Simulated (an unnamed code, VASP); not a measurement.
## Two plane-wave programs on BeTe

```
Be Te
1.0
     0.00000    2.83197    2.83197
     5.66394    2.83197   -2.83197
    -5.66394    2.83197   -2.83197
Be Te
4 4
Cartesian
  0.0000 2.8320 -2.8320
  -2.8320 2.8320 0.0000
  -2.8320 5.6639 -2.8320
  0.0000 5.6639 -5.6639
  -1.4160 4.2480 -1.4160
  1.4160 4.2480 -4.2480
  1.4160 1.4160 -1.4160
  4.2480 4.2480 -1.4160
```

Alike in both runs: task single point; functional PBE; k mesh 4 × 2 × 2; occupations gaussian, width 0.1 eV; no spin polarisation.

```csv
,VASP,unnamed code
version,VASP 6.6.1,unnamed code
potentials or method,"VASP PAW PBE potentials, release 64 (Be, Te), cutoff 520 eV","scalar-relativistic, plane waves, PAW"
valence electrons in the cell,32,72
```

VASP gave:

```
gap on the k mesh at the Fermi level (eV) : 2.01
least direct gap on the mesh (eV)         : 2.01
```

Q: What did the unnamed code give for the same quantities?

A: gap on the k mesh at the Fermi level (eV): 2.02; least direct gap on the mesh (eV): 2.02.

The functional is the same, so the differences come from potentials, cutoffs and numerics. VASP's potentials hold 32 valence electrons a cell and the unnamed code's 72, so a difference there can come from the potentials and not from the codes.

The k mesh is coarse, so the values compare programs but aren't converged. Neither program's run includes spin-orbit coupling.

Cost of the runs:

- unnamed code: 4.5 s of wall time on 1 thread of an Arm Neoverse V2, started by `dft run input.yaml --threads 1 --pin off --max-ram 2560MiB --backend cpu --events-out ev --progress --plain --runs-dir out`.

Each run was timed once on a host shared with other jobs, which can slow it. A time includes anything else that the run computed. The unnamed code was a development build.
